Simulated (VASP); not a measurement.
System: Al16Ru15 (a cell with a defect).

```xyz
31
Lattice="0.0000 6.0069 6.0069 6.0069 0.0000 6.0069 6.0069 6.0069 0.0000" Properties=species:S:1:pos:R:3 pbc="T T T"
Al    0.0153    0.0050   -0.0067
Al    2.9962    2.9859    3.0192
Al    2.9958    2.9860   -0.0059
Al    6.0218    6.0119    3.0201
Al    2.9939    0.0072    3.0214
Al    6.0239    2.9840    5.9984
Al    6.0212    2.9860    3.0199
Al    9.0023    6.0119    6.0007
Al    0.0169    2.9837    3.0221
Al    2.9936    6.0137    5.9991
Al    2.9961    6.0118    3.0192
Al    6.0220    8.9929    6.0002
Al    2.9939    2.9839    5.9991
Al    6.0239    6.0140    9.0289
Al    6.0242    6.0136    5.9983
Al    9.0010    8.9904    9.0283
Ru    1.5051    1.4955    1.5067
Ru    4.5087    4.4990    4.5221
Ru    7.5127    7.5025    4.5100
Ru    4.5086    1.4953    4.5103
Ru    7.5009    4.4988    7.5138
Ru    7.5124    4.4985    4.5099
Ru   10.5160    7.5131    7.5134
Ru    1.5059    4.4987    4.5096
Ru    4.5091    7.4911    7.5135
Ru    4.5087    7.5021    4.5106
Ru    7.5232   10.5057    7.5137
Ru    4.5090    4.4989    7.5137
Ru    7.5126    7.5024   10.5169
Ru    7.5116    7.5025    7.5138
Ru   10.5154   10.5059   10.5058
```

Base run:

* Program: VASP 6.6.1
* Functional: PBE
* Potentials or basis: VASP PAW PBE potentials, release 64 (Al, Ru_pv)
* Cutoff: 520 eV
* k mesh: 4 × 4 × 4
* Occupations: methfessel-paxton, width 0.1 eV
* Spin: no spin polarisation

Its results: band gap on the k mesh zero (bands 129 and 130 overlap by 0.54 eV); pressure -0.7 GPa; largest force 0.292 eV/Å.

The run is repeated on the same cell with these changes: functional from PBE to PBEsol; k mesh from 4 × 4 × 4 to 2 × 2 × 2. What comes out?

Band gap on the k mesh zero (bands 129 and 130 overlap by 0.53 eV); pressure -6.3 GPa; largest force 0.124 eV/Å.

Several settings changed at once.

Caveats: some runs use coarse meshes; the PAW data sets were made with another functional, which shifts forces and pressure a little (at least some runs).

Wall times with 31 atoms in the input: PBE single point, 18 min on one NVIDIA H100 GPU, with one MPI rank of AMD EPYC 7R13 (Zen 3); PBEsol single point, 24 min on one MPI rank of Intel Xeon Platinum 8259CL (Skylake/Cascade Lake). Launch command: `mpirun -np 1 vasp_std > vasp.out`. This isn't a like-for-like benchmark. The hosts and some GPUs were shared with other jobs.
